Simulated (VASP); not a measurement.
Write the native input for VASP 6.6.1 that does the following.

```yaml
Task: single point
Functional: PBE
Potentials_or_basis: VASP PAW PBE potentials, release 64 (Sr_sv, Ag, B)
Cutoff: 520 eV
k_mesh: 6 × 6 × 2
Occupations: gaussian, width 0.1 eV
Spin: no spin polarisation
Dipole_correction: no
Further_INCAR_settings: ALGO = Normal; EDIFF = 1e-07; NBANDS = 27
```

The structure of SrAg2B2 lies in POSCAR:

```
SrAg2B2
1.0
    2.8672543700     -1.6529165200      0.0000000000
    2.8672543700      1.6529165200      0.0000000000
   -1.8649554000      0.0000000000      7.5638507800
Sr Ag B
1 2 2
Direct
    0.0000000000      0.0000000000      0.5000000000
    0.2248049800      0.2248049800      0.1648365000
    0.7751950200      0.7751950200      0.8351635000
    0.3967544400      0.3967544400      0.6953097600
    0.6032455600      0.6032455600      0.3046902400
```

The cell was generated, and may not be a known phase.

These files were run (other wordings do the same):

INCAR

```
PREC     = Accurate       # precision mode
ENCUT    = 520            # plane-wave cutoff, eV
EDIFF    = 1E-7           # SCF threshold, eV
ISMEAR   = 0              # smearing method
SIGMA    = 0.1            # smearing width, eV
LREAL    = F              # projectors in reciprocal space
LASPH    = T              # aspherical terms in the spheres
NELM     = 100            # most SCF steps
ALGO     = Normal         # electronic algorithm
ISIF     = 2              # what is computed and relaxed
LWAVE    = F              # write WAVECAR
LCHARG   = F              # write CHGCAR
GGA      = PE             # functional
NBANDS   = 27             # bands
```

KPOINTS

```
regular mesh
0
Gamma
  6 6 2
```

Potentials or basis: VASP PAW PBE potentials, release 64 (Sr_sv, Ag, B).

Command:

```sh
$ cat potpaw_PBE.64/Sr_sv/POTCAR potpaw_PBE.64/Ag/POTCAR potpaw_PBE.64/B/POTCAR > POTCAR
$ mpirun -np 1 vasp_std > vasp.out
```

It gave:

* Pressure: 27.3 GPa
* Largest force: 2.958 eV/Å
* Band gap on the k mesh: zero (bands 19 and 20 overlap by 1.76 eV)

Caveat: the k points lie up to 0.42 Å⁻¹ apart, too coarse for converged energies and pressures of a metal; forces of over 1 eV/Å act on the atoms, so gaps and moduli don't describe the material at rest.

It took 43 s on 1 thread of AMD EPYC 9R45 96-Core Processor (Zen 5), on a shared host, peak memory 0.2 GiB.
